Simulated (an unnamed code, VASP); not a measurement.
# Two plane-wave programs on LaTl3

```xyz
4
Lattice="4.7385 0.0000 0.0000 0.0000 4.7385 0.0000 0.0000 0.0000 4.7385" Properties=species:S:1:pos:R:3 pbc="T T T"
La    0.0000    0.0000    0.0000
Tl    0.0000    2.3692    2.3692
Tl    2.3692    0.0000    2.3692
Tl    2.3692    2.3692    0.0000
```

Alike in both runs: functional LDA; k mesh 10 × 10 × 10; occupations gaussian, width 0.1 eV; no spin polarisation.

The unnamed code relaxed the structure, and its values are those at the end. VASP's run is a single point on that final structure, the one shown.

|  | VASP | unnamed code |
| --- | --- | --- |
| version | VASP 6.6.1 | unnamed code |
| potentials or method | VASP PAW LDA potentials, release 64 (La, Tl_d) | scalar-relativistic, plane waves, PAW |
| plane-wave cutoff (eV) | 520 | 420 |
| valence electrons in the cell | 50 | 50 |

```csv
,VASP,unnamed code,unnamed code less VASP
gap on the k mesh at the Fermi level (eV),none,none,-
pressure (GPa),0.0,0.0,-0.07
```

LDA's correlation is that of Perdew and Zunger in VASP and of Perdew and Wang (1992) in the unnamed code. A gap of «none» marks a metal or a gap that the smearing closes.

Spin-orbit coupling is off throughout.

How long it took:

- unnamed code: 58 s of wall time on 2 threads (processor not recorded), started by `dft run input.yaml --threads 2 --pin off --max-ram 5120MiB --backend cpu --events-out ev --progress --plain --runs-dir out`.

Each time is that of a single run on a shared host, so it is rough. The unnamed code's time covers its whole relaxation, of 5 steps. The unnamed code was a development build.
